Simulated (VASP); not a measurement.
# Ti6H in VASP: single point with PBE

Aim: the single point of Ti6H with PBE.

All numbers are computed with VASP 6.6.1; they aren't measurements. Logs are shortened: lines on timing, memory, paths and dates and some standing lists are left out, and cuts for length are marked.

**1. The cell of the first run**

The cell holds a slab with vacuum, 14 atoms: a = 5.664 Å, b = 4.579 Å, c = 24.551 Å, α = 90.00°, β = 90.00°, γ = 90.00°.

**2. Single point, PBE**

Input file INCAR:

```
  PREC = Accurate
  ENCUT = 520
  EDIFF = 1E-6
  ISMEAR = 0
  SIGMA = 0.1
  LREAL = F
  LASPH = T
  NELM = 100
  ALGO = Normal
  ISIF = 2
  LWAVE = F
  LCHARG = T
  LDIPOL = T
  IDIPOL = 3
  DIPOL = 0.5 0.5 0.331
  GGA = PE
  LELF = T
  LVHAR = T
  LVACPOTAV = T
  NBANDS = 86
```

Input file KPOINTS:

```
Automatic mesh
0
Gamma
  5 6 1
```

Input file POSCAR:

```
Ti6H
1.0
    5.6639455763      0.0000000000      0.0000000000
    0.0000000000      4.5793473381      0.0000000000
    0.0000000000      0.0000000000     24.5506933039
Ti H
12 2
Direct
    0.2500000000      0.0000000000      0.1629281891
    0.7500000000      0.0000000000      0.1629281891
    0.0000000000      0.5000000000      0.2167736627
    0.5000000000      0.5000000000      0.2167736627
    0.2500000000      0.0000000000      0.2706191363
    0.7500000000      0.0000000000      0.2706191363
    0.2500000000      0.5000000000      0.3256599435
    0.7500000000      0.5000000000      0.3256599435
    0.0000000000      0.0000000000      0.3779650127
    0.5000000000      0.0000000000      0.3779650127
    0.2500000000      0.5000000000      0.4297513383
    0.7500000000      0.5000000000      0.4297513383
   -0.1042559453      0.0000000000      0.5356546612
    0.1042559453      0.0000000000      0.5356546612
```

Potentials or basis: VASP PAW PBE potentials, release 64 (Ti_sv, H).

Command:

```sh
$ cat potpaw_PBE.64/Ti_sv/POTCAR potpaw_PBE.64/H/POTCAR > POTCAR
$ mpirun -np 1 vasp_std > vasp.out
```

OUTCAR:

```text
PREC = Accurate
   ENCUT = 520
   EDIFF = 1E-6
   ISMEAR = 0
   LREAL = F
   LASPH = T
   NELM = 100
   ISIF = 2
   GGA = PE

 ion  position               nearest neighbor table
   1  0.250  0.000  0.163-   5 2.64   2 2.83   2 2.83
   2  0.750  0.000  0.163-   6 2.64   1 2.83   1 2.83
   3  0.000  0.500  0.217-   4 2.83   4 2.83
   4  0.500  0.500  0.217-   3 2.83   3 2.83
   5  0.250  0.000  0.271-   1 2.64   7 2.66   7 2.66   6 2.83   6 2.83
   6  0.750  0.000  0.271-   2 2.64   8 2.66   8 2.66   5 2.83   5 2.83
   7  0.250  0.500  0.326-  11 2.56   5 2.66   5 2.66   8 2.83   8 2.83
   8  0.750  0.500  0.326-  12 2.56   6 2.66   6 2.66   7 2.83   7 2.83
   9  0.000  0.000  0.378-  10 2.83  10 2.83
  10  0.500  0.000  0.378-   9 2.83   9 2.83
  11  0.250  0.500  0.430-   7 2.56  12 2.83  12 2.83
  12  0.750  0.500  0.430-   8 2.56  11 2.83  11 2.83
  13  0.896  0.000  0.536-
  14  0.104  0.000  0.536-

  LATTYP: Found a simple orthorhombic cell.
 ALAT       =     4.5793473381
 B/A-ratio  =     1.2368455935
 C/A-ratio  =     5.3611773668

  Lattice vectors:

 A1 = (   0.0000000000,  -4.5793473381,   0.0000000000)
 A2 = (   5.6639455763,   0.0000000000,   0.0000000000)
 A3 = (   0.0000000000,   0.0000000000,  24.5506933039)

Analysis of symmetry for initial positions (statically):
=====================================================================
 Subroutine PRICEL returns:
 Original cell was already a primitive cell.

 Routine SETGRP: Setting up the symmetry group for a
 simple orthorhombic supercell.

 Subroutine GETGRP returns: Found  4 space group operations
 (whereof  4 operations were pure point group operations)
 out of a pool of  8 trial point group operations.

The static configuration has the point symmetry C_2v.

Analysis of symmetry for dynamics (positions and initial velocities):
=====================================================================
 Subroutine PRICEL returns:
 Original cell was already a primitive cell.

 Routine SETGRP: Setting up the symmetry group for a
 simple orthorhombic supercell.

 Subroutine GETGRP returns: Found  4 space group operations
 (whereof  4 operations were pure point group operations)
 out of a pool of  8 trial point group operations.

The dynamic configuration has the point symmetry C_2v.

 Subroutine INISYM returns: Found  4 space group operations
 (whereof  4 operations are pure point group operations),
 and found     1 'primitive' translations

----------------------------------------------------------------------------------------

                                     Primitive cell

  volume of cell :     636.7756

  direct lattice vectors                    reciprocal lattice vectors
     5.663945576  0.000000000  0.000000000     0.176555369  0.000000000  0.000000000
     0.000000000  4.579347338  0.000000000     0.000000000  0.218371730  0.000000000
     0.000000000  0.000000000 24.550693304     0.000000000  0.000000000  0.040732047

  length of vectors
     5.663945576  4.579347338 24.550693304     0.176555369  0.218371730  0.040732047

  position of ions in fractional coordinates (direct lattice)
     0.250000000  0.000000000  0.162928189
     0.750000000  0.000000000  0.162928189
     0.000000000  0.500000000  0.216773663
     0.500000000  0.500000000  0.216773663
     0.250000000  0.000000000  0.270619136
     0.750000000  0.000000000  0.270619136
     0.250000000  0.500000000  0.325659943
     0.750000000  0.500000000  0.325659943
     0.000000000  0.000000000  0.377965013
     0.500000000  0.000000000  0.377965013
     0.250000000  0.500000000  0.429751338
     0.750000000  0.500000000  0.429751338
     0.895744055  0.000000000  0.535654661
     0.104255945  0.000000000  0.535654661

  ion indices of the primitive-cell ions
   primitive index   ion index
                 1           1
                 2           2
                 3           3
                 4           4
                 5           5
                 6           6
                 7           7
                 8           8
                 9           9
                10          10
                11          11
                12          12
                13          13
                14          14

----------------------------------------------------------------------------------------

 KPOINTS: Automatic mesh

Automatic generation of k-mesh.
 Grid dimensions read from file:
 generate k-points for:    5    6    1

 Generating k-lattice:

  Cartesian coordinates                     Fractional coordinates (reciprocal lattice)
     0.035311074  0.000000000  0.000000000     0.200000000  0.000000000  0.000000000
     0.000000000  0.036395288  0.000000000     0.000000000  0.166666667  0.000000000
     0.000000000  0.000000000  0.040732047     0.000000000  0.000000000  1.000000000

  Length of vectors
     0.035311074  0.036395288  0.040732047

  Shift w.r.t. Gamma in fractional coordinates (k-lattice)
     0.000000000  0.000000000  0.000000000

 Subroutine IBZKPT returns following result:
 ===========================================

 Found     12 irreducible k-points:

 Following reciprocal coordinates:
            Coordinates               Weight
  0.000000  0.000000  0.000000      1.000000
  0.200000  0.000000  0.000000      2.000000
  0.400000  0.000000  0.000000      2.000000
  0.000000  0.166667  0.000000      2.000000
  0.200000  0.166667  0.000000      4.000000
  0.400000  0.166667  0.000000      4.000000
  0.000000  0.333333  0.000000      2.000000
  0.200000  0.333333  0.000000      4.000000
  0.400000  0.333333  0.000000      4.000000
  0.000000  0.500000  0.000000      1.000000
  0.200000  0.500000  0.000000      2.000000
  0.400000  0.500000  0.000000      2.000000
   k-points           NKPTS =     12   k-points in BZ     NKDIM =     12   number of bands    NBANDS=     86
   number of dos      NEDOS =    301   number of ions     NIONS =     14
   total plane-waves  NPLWV = 290304
   dimension x,y,z NGX =    42 NGY =   36 NGZ =  192
   dimension x,y,z NGXF=    84 NGYF=   72 NGZF=  384
   ions per type =              12   2
   NGX,Y,Z   is equivalent  to a cutoff of  12.33, 13.07, 13.00 a.u.
   NGXF,Y,Z  is equivalent  to a cutoff of  24.66, 26.14, 26.00 a.u.
 SYSTEM =  unknown system
   PREC   = accura    normal or accurate (medium, high low for compatibility)
   ISTART =      0    job   : 0-new  1-cont  2-samecut
   ICHARG =      2    charge: 1-file 2-atom 10-const
   ISPIN  =      1    spin polarized calculation?
   LNONCOLLINEAR =      F non collinear calculations
   LSORBIT =      F    spin-orbit coupling
   LASPH  =      T    aspherical Exc in radial PAW
   ENCUT  =  520.0 eV  38.22 Ry    6.18 a.u.  10.53  8.51 45.65*2*pi/ulx,y,z
   NELM   =    100;   NELMIN=  2; NELMDL= -5     # of ELM steps
   EDIFF  = 0.1E-05   stopping-criterion for ELM
   LREAL  =      F    real-space projection
   EDIFFG = 0.1E-04   stopping-criterion for IOM
   NSW    =      0    number of steps for IOM
   IBRION =     -1    ionic relax: 0-MD 1-quasi-New 2-CG
   NFREE  =      0    steps in history (QN), initial steepest desc. (CG)
   ISIF   =      2    stress and relaxation
   ISYM   =      2    0-nonsym 1-usesym 2-fastsym
   POTIM  = 0.5000    time-step for ionic-motion
   TEBEG  =    0.0;   TEEND  =   0.0 temperature during run
   PSTRESS=    0.0 pullay stress
   NELECT =     146.0000    total number of electrons
   NUPDOWN=      -1.0000    fix difference up-down
   EMIN   =  10.00;   EMAX   =-10.00  energy-range for DOS
   EFERMI =   0.00;   METHOD = LEGACY
   ISMEAR =     0;   SIGMA  =   0.10  broadening in eV -4-tet -1-fermi 0-gaus
   EFERMI_NEDOS =   21; number of points for ismear=-14 and -15
   IALGO  =     38    algorithm
   IMIX   =      4    mixing-type and parameters
     AMIX     =   0.40;   BMIX     =  1.00
     AMIX_MAG =   1.60;   BMIX_MAG =  1.00
  volume/ion in A,a.u.               =      45.48       306.94
  Fermi-wavevector in a.u.,A,eV,Ry     =   1.001991  1.893488 13.660047  1.003985
  Thomas-Fermi vector in A             =   2.134449
   LORBIT       =      0    0 simple, 1 ext, 2 COOP (PROOUT), +10 PAW based schemes
   GGA     = PE    functional components
   LHFCALC =     F    Hartree Fock is set to
   AEXX    =    0.0000 exact exchange contribution
   IVDW    =     0    specifies the selected vdW correction
   LEPSILON=     F    determine dielectric tensor
   LRPA    =     F    only Hartree local field effects (RPA)
 non-spin polarized calculation
 Gauss-broadening in eV      SIGMA  =   0.10
  energy-cutoff  :      520.00
  volume of cell :      636.78
 maximum number of plane-waves:     17211
 NGX is ok and might be reduce to    42

 dipolmoment           0.000000      0.000000     -0.004368 electrons x Angstroem

 number of electron     146.0000058 magnetization

 dipolmoment           0.000000      0.000000      0.038113 electrons x Angstroem

 Free energy of the ion-electron system (eV)
  ---------------------------------------------------
  ext. energy  EPLUGINS =         0.00000000
  ---------------------------------------------------
  free energy    TOTEN  =       -92.18814615 eV

  energy without entropy =      -92.08920645  energy(sigma->0) =      -92.13867630

 E-fermi :   0.5015     XC(G=0):  -4.8786

 val. band max:        0.4880671452   @ k =   0.2000   0.1667   0.0000
 cond. band min:       0.5164527017   @ k =   0.2000   0.3333   0.0000
 fundamental gap:      0.0283855565
 Fermi energy:         0.5014695165

 k-point     1 :       0.0000    0.0000    0.0000
  band No.  band energies     occupation
      1     -56.4783      2.00000
      2     -56.4296      2.00000
      3     -56.4176      2.00000
      4     -56.3646      2.00000
      5     -56.3491      2.00000
      6     -56.3196      2.00000
[... 77 lines left out ...]
     84       1.5233      0.00000
     85       1.5925      0.00000

 k-point     2 :       0.2000    0.0000    0.0000
  band No.  band energies     occupation
      1     -56.4726      2.00000
      2     -56.4235      2.00000
      3     -56.4234      2.00000
      4     -56.3710      2.00000
      5     -56.3443      2.00000
      6     -56.3158      2.00000
[... 869 lines left out ...]
     84       1.2528      0.00000
     85       1.2724      0.00000

 k-point    12 :       0.4000    0.5000    0.0000
  band No.  band energies     occupation
      1     -56.4528      2.00000
      2     -56.4362      2.00000
      3     -56.4001      2.00000
      4     -56.3833      2.00000
      5     -56.3348      2.00000
      6     -56.3179      2.00000
[... 77 lines left out ...]
     84       1.0611      0.00000
     85       1.0952      0.00000
 [bands above 85 left out]

------------------------ aborting loop because EDIFF is reached ----------------------------------------

  FORCE on cell =-STRESS in cart. coord.  units (eV):
  Direction    XX          YY          ZZ          XY          YZ          ZX
  --------------------------------------------------------------------------------------
  -------------------------------------------------------------------------------------
  Total      -11.1424552    -11.7919553     -2.1658049      0.0000000      0.0000000      0.0000000
  in kB      -28.0352905    -29.6694836     -5.4493348      0.0000000      0.0000000      0.0000000
  external PRESSURE =     -21.0513696 kB  Pullay stress =       0.0000000 kB

 VOLUME and BASIS-vectors are now :
 -----------------------------------------------------------------------------
  energy-cutoff  :      520.00
  volume of cell :      636.78
      direct lattice vectors                 reciprocal lattice vectors
     5.663945576  0.000000000  0.000000000     0.176555369  0.000000000  0.000000000
     0.000000000  4.579347338  0.000000000     0.000000000  0.218371730  0.000000000
     0.000000000  0.000000000 24.550693304     0.000000000  0.000000000  0.040732047

 POSITION                                       TOTAL-FORCE (eV/Angst)
 -----------------------------------------------------------------------------------
      1.41599      0.00000      4.00000         0.001827     -0.000000      0.383195
      4.24796      0.00000      4.00000        -0.001827     -0.000000      0.383195
      0.00000      2.28967      5.32194         0.000000     -0.000000     -0.006769
      2.83197      2.28967      5.32194         0.000000     -0.000000     -0.005517
      1.41599      0.00000      6.64389         0.015132      0.000000     -0.351685
      4.24796      0.00000      6.64389        -0.015132     -0.000000     -0.351685
      1.41599      2.28967      7.99518         0.003708     -0.000000     -0.011579
      4.24796      2.28967      7.99518        -0.003708     -0.000000     -0.011579
      0.00000      0.00000      9.27930         0.000000     -0.000000     -0.048458
      2.83197      0.00000      9.27930         0.000000     -0.000000      0.019290
      1.41599      2.28967     10.55069         0.055010     -0.000000     -0.006651
      4.24796      2.28967     10.55069        -0.055010      0.000000     -0.006651
      5.07345      0.00000     13.15069         4.267570     -0.000000      0.007447
      0.59050      0.00000     13.15069        -4.267570     -0.000000      0.007447
 -----------------------------------------------------------------------------------
    total drift:                                0.000000      0.000000     -0.000368

  FREE ENERGIE OF THE ION-ELECTRON SYSTEM (eV)
  ---------------------------------------------------
  free  energy   TOTEN  =       -92.1881461487 eV

  energy  without entropy=      -92.0892064521  energy(sigma->0) =      -92.13867630

 vacuum level on the upper side and lower side of the slab         4.149         3.883
```

Run time: 69 min. Hardware: 1 thread of AMD EPYC 7R13, shared host; peak memory 0.89 GiB.

Results:

- Free energy: -92.1881 eV
- Largest force: 4.268 eV/Å
- Band gap on the k mesh: zero (bands 73 and 74 overlap by 0.12 eV)

Forces in eV/Å, atoms in the order of the input:
```
Ti   0.002  0.000  0.383
Ti  -0.002  0.000  0.383
Ti   0.000  0.000 -0.007
Ti   0.000  0.000 -0.006
Ti   0.015  0.000 -0.352
Ti  -0.015  0.000 -0.352
Ti   0.004  0.000 -0.012
Ti  -0.004  0.000 -0.012
Ti   0.000  0.000 -0.048
Ti   0.000  0.000  0.019
Ti   0.055  0.000 -0.007
Ti  -0.055  0.000 -0.007
H    4.268  0.000  0.007
H   -4.268  0.000  0.007
```

The gap in the log of VASP goes by the Fermi energy; the results here count the filled bands.